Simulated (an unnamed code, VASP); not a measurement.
Two plane-wave programs on Rh

Contents of POSCAR:

```
Rh
1.0
    2.6815395994      0.0000000000      0.0000000000
   -1.3407697997      2.3222833220      0.0000000000
    0.0000000000      0.0000000000      4.3483186624
Rh
2
Direct
    0.6666666667      0.3333333333      0.7500000000
    0.3333333333      0.6666666667      0.2500000000
```

INCAR.step1

```
SYSTEM = Rh
  PREC = Accurate
  ENCUT = 680
  ISMEAR = -1
  SIGMA = 0.2
  LREAL = .FALSE.
  LASPH = .TRUE.
  NELM = 120
  NBANDS = 24
  GGA = PE
  ALGO = Normal
  EDIFF = 1E-5
  LWAVE = .TRUE.
  LCHARG = .FALSE.
  GGA_COMPAT = .FALSE.
```

Contents of INCAR.step2:

```
SYSTEM = Rh
  PREC = Accurate
  ENCUT = 680
  EDIFF = 1E-6
  ISMEAR = -1
  SIGMA = 0.2
  LREAL = .FALSE.
  LASPH = .TRUE.
  NELM = 120
  ALGO = Normal
  ISIF = 2
  LWAVE = .FALSE.
  LCHARG = .FALSE.
  METAGGA = R2SCAN
  LMIXTAU = .TRUE.
  NBANDS = 24
  ISTART = 1
  GGA_COMPAT = .FALSE.
```

The input KPOINTS:

```
Automatic mesh
0
G
  10 10 5
  0 0 0
```

Input for the unnamed code:

```yaml
crystal:
  lattice:
    - [2.6815395994351396, 0.0, 0.0]
    - [-1.3407697997175698, 2.3222833219664913, 0.0]
    - [0.0, 0.0, 4.3483186624224714]
  atoms:
    - { symbol: Rh, position: [0.6666666666666666, 0.3333333333333333, 0.75] }
    - { symbol: Rh, position: [0.3333333333333333, 0.6666666666666666, 0.25] }
accuracy: low
basis:
  ecutwfc: 500.0
kpoints:
  mp_grid:
    grid: [10, 10, 5]
hamiltonian:
  xc: r2scan
scf:
  convergence:
    dr2_threshold: 1.0e-07
  mixing:
    algorithm: msr1
  occupations:
    method: fermi_dirac
    width: 0.2
output:
  stress: true
```

Alike in both runs: task single point; functional r2SCAN; k mesh 10 × 10 × 5; occupations fermi-dirac, width 0.2 eV; no spin polarisation.

```csv
,VASP,unnamed code
version,VASP 6.6.1,unnamed code
potentials or method,"VASP PAW PBE potentials, release 64 (Rh_sv_GW), cutoff 680 eV","plane waves, PAW"
valence electrons in the cell,34,34
```

The unnamed code gave:

| Property | Result |
| --- | --- |
| pressure (GPa) | 6.7 |
| traceless stress, the component that is largest in VASP (GPa) | -0.55 |

Problem. Which values does VASP return?

Solution. Pressure (GPa): 6.7; traceless stress, the component that is largest in VASP (GPa): -0.56.

VASP's potentials were made for PBE, not for r2SCAN. The unnamed code's warnings: stress scf threshold loose, structure snapped to symmetry.
